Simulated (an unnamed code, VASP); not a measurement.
Two plane-wave programs on BP

```
CELL_PARAMETERS angstrom
-0.01883 2.24695 2.24695
2.24695 -0.01883 2.24695
2.24695 2.24695 -0.01883
ATOMIC_POSITIONS crystal
B 0.99960 0.99960 0.99960
P 0.25040 0.25040 0.25040
```

Change from the starting cell: strained cell.

Alike in both runs: functional PBEsol; k mesh 9 × 9 × 9; occupations gaussian, width 0.02 eV; no spin polarisation.

The unnamed code relaxed the structure, and its values are those at the end. VASP's run is a single point on that final structure, the one shown.

|  | VASP | unnamed code |
| --- | --- | --- |
| version | VASP 6.6.1 | unnamed code |
| potentials or method | VASP PAW PBE potentials, release 64 (B, P), cutoff 500 eV | scalar-relativistic, plane waves, PAW |
| valence electrons in the cell | 8 | 8 |

VASP gave:

- gap on the k mesh at the Fermi level (eV): 1.03
- least direct gap on the mesh (eV): 3.24
- pressure (GPa): 1.0

What did the unnamed code give for the same quantities?

gap on the k mesh at the Fermi level (eV): 1.03; least direct gap on the mesh (eV): 3.24; pressure (GPa): 0.9.

VASP's potentials were made for PBE, not for PBEsol, and the unnamed code warns of the same on its side. The unnamed code's warnings: stress scf threshold loose.

Cost of the runs:

- unnamed code: 2.8 s of wall time on 4 threads of an Arm Neoverse V1, started by `dft run input.yaml --threads 4 --pin off --max-ram 10240MiB --backend cpu --events-out ev --progress --plain --runs-dir out`.

Each time is that of a single run on a host shared with other jobs, which can slow it. The unnamed code's time covers its whole relaxation, of 4 steps. The unnamed code was a development build.
